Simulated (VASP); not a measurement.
Wanted: the native input for a VASP 6.6.1 run.

```yaml
Task: relaxation of the atoms
Functional: PBEsol
Potentials_or_basis: VASP PAW PBE potentials, release 64 (Pd, O, Co)
Cutoff: 520 eV
k_mesh: 12 × 12 × 1
Occupations: gaussian, width 0.1 eV
Spin: no spin polarisation
Dipole_correction: yes
Further_INCAR_settings: ALGO = Normal; EDIFF = 1e-07; IBRION = 2; EDIFFG = -0.02; NSW = 80
```

The structure of CoPd2O2 lies in POSCAR:

```
CoPd2O2
1.0
    2.8149341057      0.0000000000      0.0000000000
   -1.4074670528      2.4378044455      0.0000000000
    0.0000000000      0.0000000000     20.8741620465
Pd O Co
2 2 1
Direct
    0.6666666667      0.3333333333      0.3592958598
    0.3333333333      0.6666666667      0.6407041402
    0.6666666667      0.3333333333      0.4543342602
    0.3333333333      0.6666666667      0.5456657398
    0.0000000000      0.0000000000      0.5000000000
```

The input as run:

INCAR

```
PREC = Accurate
ENCUT = 520
EDIFF = 1E-7
ISMEAR = 0
SIGMA = 0.1
LREAL = False
LASPH = True
NELM = 80
ALGO = Normal
ISIF = 2
LWAVE = False
LCHARG = False
LDIPOL = True
IDIPOL = 3
DIPOL = 0.5 0.5 0.500
GGA = PS
IBRION = 2
NSW = 80
EDIFFG = -0.02
```

KPOINTS

```
Automatic mesh
0
Gamma
  12 12 1
```

Potentials or basis: VASP PAW PBE potentials, release 64 (Pd, O, Co).

The run is started by

```sh
$ cat potpaw_PBE.64/Pd/POTCAR potpaw_PBE.64/O/POTCAR potpaw_PBE.64/Co/POTCAR > POTCAR
$ mpirun -np 1 vasp_std > vasp.out
```

It gave:

| Quantity | Value |
| --- | --- |
| Energy gained by relaxing | 5.9 meV/atom |
| Ionic steps | 5 |
| Largest force after relaxing | 0.014 eV/Å |

Caveat: the PAW data sets were made with another functional, which shifts forces and pressure a little; an odd number of electrons without spin polarisation forces a metal; a magnetic or distorted state may lie lower; the run has no spin polarisation.

Run time: 5.3 min on 1 thread of Intel(R) Xeon(R) Platinum 8375C CPU @ 2.90GHz (Ice Lake), on a shared host, peak memory 0.34 GiB.
